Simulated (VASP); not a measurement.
Here is a VASP 6.6.1 calculation.

INCAR

```
ALGO = Normal
EDIFF = 1E-6
ENCUT = 500
GGA = PE
GGA_COMPAT = F
ISIF = 2
ISMEAR = -1
LASPH = T
LCHARG = F
LREAL = F
LWAVE = F
NBANDS = 12
NELM = 120
PREC = Accurate
SIGMA = 0.15
```

File KPOINTS:

```
k-points
0
Gamma
  14 14 14
```

POSCAR

```
Tc
1.0
    0.0000000000      1.9500000000      1.9500000000
    1.9500000000      0.0000000000      1.9500000000
    1.9500000000      1.9500000000      0.0000000000
Tc
1
Direct
    0.0000000000      0.0000000000      0.0000000000
```

Potentials or basis: VASP PAW PBE potentials, release 64 (Tc_pv).

Run with:

```bash
$ cat potpaw_PBE.64/Tc_pv/POTCAR > POTCAR
$ mpirun -np 1 vasp_std > vasp.out
```

What does it give for the pressure?

-6.4 GPa.

Predict the band gap on the k mesh.

zero (an odd number of electrons rules out a gap without spin polarisation).

Caveat: the cell stands under tension.

Cost: the PBE single point behind this took 14 s (wall time) on one MPI rank of AMD EPYC 7R13 (Zen 3). The host was shared with other jobs, which can slow a run.
